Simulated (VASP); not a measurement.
The system is Cs3N.

```
CELL_PARAMETERS angstrom
6.44026 0.00000 0.00000
-3.22013 5.57743 0.00000
0.00000 0.00000 4.55104
ATOMIC_POSITIONS crystal
Cs 0.33333 0.66667 0.50000
Cs 0.66667 0.33333 0.50000
Cs 0.00000 0.00000 0.00000
N 0.00000 0.00000 0.50000
```

The cell was generated, and may not be a known phase.

- Program: VASP 6.6.1
- Task: relaxation of cell and atoms
- Functional: PBE
- Potentials or basis: VASP PAW PBE potentials, release 64 (Cs_sv, N)
- Cutoff: 600 eV
- k mesh: 3 × 3 × 3
- Occupations: gaussian, width 0.15 eV
- Spin: no spin polarisation

At the start: pressure 3.8 GPa; volume 40.87 Å³/atom.

Where does the relaxation end?

Over 7 steps the energy falls by 304.2 meV/atom and the volume is 47.46 Å³/atom (+16.1 %); space group P6/mmm (No. 191, to 0.1 Å) before and after.

Step by step:
```tsv
step	energy change (eV)	largest force (eV/Å)	pressure (GPa)	volume (Å³)
1	0.0000	0.0000	3.80	163.47
2	-1.0299	0.0000	0.90	186.54
3	-1.1784	0.0000	-0.57	204.42
4	-1.1807	0.0000	-0.48	202.75
5	-1.1809	0.0000	-0.43	201.96
6	-1.1985	0.0000	-0.33	197.75
7	-1.2167	0.0000	-0.08	189.85
```

Final structure:
```yaml
crystal:
  lattice:
    - [6.25276, 0.00000, 0.00000]
    - [-3.12638, 5.41505, 0.00000]
    - [0.00000, 0.00000, 5.60694]
  atoms:
    - { symbol: Cs, position: [0.33333, 0.66667, 0.50000] }
    - { symbol: Cs, position: [0.66667, 0.33333, 0.50000] }
    - { symbol: Cs, position: [0.00000, 0.00000, 0.00000] }
    - { symbol: N, position: [0.00000, 0.00000, 0.50000] }
```

Caveat: the k points lie up to 0.39 Å⁻¹ apart in the final cell, too coarse for converged energies and pressures of a metal; the volume moved by over 15 % at a fixed basis, so the end points are rough.

Time and hardware: the PBE cell relaxation behind this (4 atoms in its input) took 3.4 min on one MPI rank of Intel Xeon 8481C. Command: `mpirun -np 1 vasp_std > vasp.out`. The host was shared with other jobs.
